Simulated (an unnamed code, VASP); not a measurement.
# Two plane-wave programs on InGaN2

```
In Ga N
1.0
    -3.35362    0.00000    0.00000
     0.00000    5.84979   -0.02147
     1.67681   -2.90486   -5.44815
In Ga N
2 2 4
Direct
  0.99530 0.32585 0.99061
  0.75501 0.42503 0.51001
  0.50435 0.84212 0.00869
  0.24585 0.90992 0.49171
  0.79909 0.11054 0.59818
  0.32277 0.67962 0.64554
  0.56112 0.20949 0.12224
  0.06251 0.74345 0.12502
```

Alike in both runs: functional r2SCAN; k mesh 6 × 6 × 6; occupations gaussian, width 0.1 eV; no spin polarisation.

The unnamed code relaxed the structure, and its values are those at the end. VASP's run is a single point on that final structure, the one shown.

```csv
,VASP,unnamed code
version,VASP 6.6.1,unnamed code
potentials or method,"VASP PAW PBE potentials, release 64 (In_d, Ga_d, N), cutoff 660 eV","scalar-relativistic, plane waves, PAW"
valence electrons in the cell,72,72
```

```csv
,VASP,unnamed code,unnamed code less VASP
gap on the k mesh at the Fermi level (eV),0.83,0.81,-0.015
least direct gap on the mesh (eV),0.83,0.81,-0.015
pressure (GPa),0.5,0.0,-0.57
rms of the force components (eV/Å),0.012,0.011,-0.0015
```

VASP's potentials were made for PBE, not for r2SCAN. The functional is the same, so the differences come from potentials, cutoffs and numerics.

Run times:

- unnamed code: 78 s of wall time on 4 threads of an Arm Neoverse V2, started by `dft run input.yaml --threads 4 --pin off --max-ram 12288MiB --backend cpu --events-out ev --progress --plain --runs-dir out`.

Each time is that of a single run on a host shared with other jobs, which can slow it. The unnamed code's time covers its whole relaxation, of 5 steps. The unnamed code was a development build.
